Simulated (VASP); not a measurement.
Input of a VASP 6.6.1 run:

Contents of POSCAR:

```
BN
1.0
    0.0000000000      1.7739629383      1.8048254535
    1.7739629383      0.0000000000      1.8048254535
    1.7739629383      1.7739629383      0.0000000000
B N
1 1
Direct
    0.0000000000      0.0000000000      0.0000000000
    0.2500000000      0.2500000000      0.2500000000
```

The input INCAR.step1:

```
SYSTEM = BN
PREC = Accurate
ENCUT = 1460
ISMEAR = 0
SIGMA = 0.01
LREAL = .False.
LASPH = .True.
NELM = 120
NBANDS = 11
GGA = PE
ALGO = Normal
EDIFF = 1E-5
LWAVE = .True.
LCHARG = .False.
GGA_COMPAT = .False.
```

INCAR.step2

```
SYSTEM = BN
PREC = Accurate
ENCUT = 1460
EDIFF = 1E-6
ISMEAR = 0
SIGMA = 0.01
LREAL = .False.
LASPH = .True.
NELM = 120
ALGO = Normal
ISIF = 2
LWAVE = .False.
LCHARG = .True.
METAGGA = R2SCAN
LMIXTAU = .True.
LELF = .True.
LVHAR = .True.
NBANDS = 11
ISTART = 1
GGA_COMPAT = .False.
```

Contents of KPOINTS:

```
regular mesh
0
Gamma
  12 12 12
  0 0 0
```

Potentials or basis: VASP PAW PBE potentials, release 64 (B_h, N_h).

Launch:

```sh
$ cat potpaw_PBE.64/B_h/POTCAR potpaw_PBE.64/N_h/POTCAR > POTCAR
$ cp INCAR.step1 INCAR
$ mpirun -np 1 vasp_std > vasp.out
$ cp INCAR.step2 INCAR
$ mpirun -np 1 vasp_std > vasp.out
```

(1) Estimate the pressure.

(2) What does it give for the band gap on the k mesh?

Results:

(1) 13.9 GPa.

(2) 4.88 eV (least direct gap 9.64 eV).

Caveat: the cell differs from its parent crystal (biaxial xy strain -1.7%); the stress differs along the axes, from 6 to 18 GPa; the PAW data sets were made with another functional, which shifts forces and pressure a little.

The r2SCAN single point behind this (2 atoms in its input) needed 4.8 min of wall time on one MPI rank of AMD EPYC 7R43 (Zen 3). The host was shared with other jobs, which can slow a run.
